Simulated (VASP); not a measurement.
# Ho2O: relaxation of cell and atoms with PBE

Crystal: Ho2O.

```xyz
6
Lattice="3.7157 0.0000 0.0000 0.0000 3.7157 0.0000 0.0000 0.0000 10.4962" Properties=species:S:1:pos:R:3 pbc="T T T"
Ho    1.8579    0.0000    1.1883
Ho    1.8579    0.0000    6.4365
Ho    0.0000    1.8579    4.0598
Ho    0.0000    1.8579    9.3079
O     0.0000    0.0000    5.2481
O     1.8579    1.8579    0.0000
```

The cell was generated, and may not be a known phase.

```
Program                : VASP 6.6.1
Task                   : relaxation of cell and atoms
Functional             : PBE
Potentials or basis    : VASP PAW PBE potentials, release 64 (Ho_3, O), 4f in core
Cutoff                 : 600 eV
k mesh                 : 8 × 8 × 4
Occupations            : gaussian, width 0.1 eV
Spin                   : no spin polarisation
Dipole correction      : no
Further INCAR settings : ALGO = Normal; EDIFF = 1e-07; IBRION = 2; EDIFFG = -0.01; NSW = 100; ISIF = 3
```

```yaml
Relaxed_volume: 24.18 Å³/atom
Relaxed_cell: a = 3.723 Å, b = 3.723 Å, c = 10.465 Å, α = 90.00°, β = 90.00°, γ = 90.00°
Space_group_after_relaxing_to_0.1_Å: P4_2/nmc (No. 137)
Energy_gained_by_relaxing: 1.2 meV/atom
Ionic_steps: 6
Pressure_after_relaxing: 0.0 GPa
Band_gap_on_the_k_mesh: zero (bands 24 and 25 overlap by 0.19 eV)
```

Step by step:
```csv
step,energy change (eV),largest force (eV/Å),pressure (GPa),volume (Å³)
1,0.0000,0.1999,0.61,144.92
2,-0.0032,0.0122,-0.71,146.85
3,-0.0049,0.0652,-0.24,146.12
4,-0.0064,0.0380,-0.13,145.66
5,-0.0070,0.0091,0.04,144.89
6,-0.0071,0.0017,0.01,145.06
```

Final structure:
```xyz
6
Lattice="3.7232 0.0000 0.0000 0.0000 3.7232 0.0000 0.0000 0.0000 10.4645" Properties=species:S:1:pos:R:3 pbc="T T T"
Ho    1.8616    0.0000    1.2005
Ho    1.8616    0.0000    6.4327
Ho    0.0000    1.8616    4.0318
Ho    0.0000    1.8616    9.2641
O     0.0000    0.0000    5.2323
O     1.8616    1.8616    0.0000
```

Levels at points of the mesh, in eV from the Fermi level:
| k point | band 20 | band 21 | band 22 | band 23 | band 24 | band 25 | band 26 | band 27 | band 28 |
| --- | --- | --- | --- | --- | --- | --- | --- | --- | --- |
| (0.00, 0.00, 0.00) | -5.38 | -3.96 | -2.26 | -2.11 | -0.77 | 0.76 | 1.27 | 1.37 | 2.70 |
| (0.50, 0.00, 0.00) | -5.49 | -1.52 | -1.52 | -0.79 | -0.79 | 0.50 | 0.50 | 1.75 | 1.75 |
| (0.50, 0.50, 0.00) | -4.53 | -0.57 | -0.57 | 0.00 | 0.00 | 0.27 | 0.27 | 0.32 | 0.32 |
| (0.00, 0.00, 0.50) | -5.38 | -3.42 | -3.42 | -1.08 | -1.08 | 0.71 | 0.71 | 2.51 | 2.51 |
| (0.50, 0.00, 0.50) | -5.49 | -1.56 | -1.56 | -0.66 | -0.66 | 0.36 | 0.36 | 1.70 | 1.70 |
| (0.50, 0.50, 0.50) | -4.53 | -0.57 | -0.57 | 0.12 | 0.12 | 0.12 | 0.12 | 0.32 | 0.32 |

Run time: 8.8 min on 1 thread of Intel(R) Xeon(R) 6975P-C (Granite Rapids), on a shared host, peak memory 0.39 GiB.

Caveat: spin-orbit coupling is left out, which moves the levels of the heavy elements; the 4f electrons are frozen in the core, so they carry no moment and show no levels; the run has no spin polarisation. With open d or f shells a metallic result of PBE can be an artefact of self-interaction; +U or a hybrid may open a gap.
